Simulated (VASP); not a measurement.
Input of a VASP 6.6.1 run:

The input POSCAR:

```
MoS2
1.0
    3.1730194941      0.0000000000      0.0000000000
   -1.5865097470      2.7479154886      0.0000000000
    0.0000000000      0.0000000000     12.4359056939
Mo S
2 4
Direct
    0.3333333333      0.6666666667      0.2500000000
    0.6666666667      0.3333333333      0.7500000000
    0.3333333333      0.6666666667      0.6249005388
    0.6666666667      0.3333333333      0.1249005388
    0.3333333333      0.6666666667      0.8750994612
    0.6666666667      0.3333333333      0.3750994612
```

Contents of INCAR.step1:

```
SYSTEM = MoS2
  ALGO = Normal
  EDIFF = 1E-5
  ENCUT = 520
  GGA = PE
  ISIF = 2
  ISMEAR = 0
  KPAR = 4
  LASPH = .True.
  LCHARG = .False.
  LREAL = .False.
  LWAVE = .True.
  NBANDS = 35
  NELM = 100
  PREC = Accurate
  SIGMA = 0.01
```

The input INCAR.step2:

```
SYSTEM = MoS2
  ALGO = Normal
  EDIFF = 1E-6
  ENCUT = 520
  GGA = PE
  HFSCREEN = 0.2079
  ISIF = 2
  ISMEAR = 0
  ISTART = 1
  KPAR = 4
  LASPH = .True.
  LCHARG = .False.
  LHFCALC = .True.
  LREAL = .False.
  LWAVE = .False.
  NBANDS = 35
  NELM = 100
  PREC = Accurate
  PRECFOCK = Fast
  SIGMA = 0.01
```

KPOINTS

```
k-points
0
Gamma
  6 6 2
  0 0 0
```

Potentials or basis: VASP PAW PBE potentials, release 64 (Mo_sv, S).

Command:

```sh
$ cat potpaw_PBE.64/Mo_sv/POTCAR potpaw_PBE.64/S/POTCAR > POTCAR
$ cp INCAR.step1 INCAR
$ mpirun -np 4 vasp_std > vasp.out
$ cp INCAR.step2 INCAR
$ mpirun -np 4 vasp_std > vasp.out
```

(1) Predict the largest force.

(2) What does it give for the band gap on the k mesh?

Answers

(1) 0.434 eV/Å.

(2) 1.50 eV (least direct gap 2.09 eV).

Caveat: the PAW data sets were made with another functional, which shifts forces and pressure a little.

Timing: the HSE06 single point behind this (6 atoms in its input) took 25 min on 4 MPI ranks of Intel Xeon Platinum 8259CL (Skylake/Cascade Lake). The host was shared with other jobs, which can slow a run.
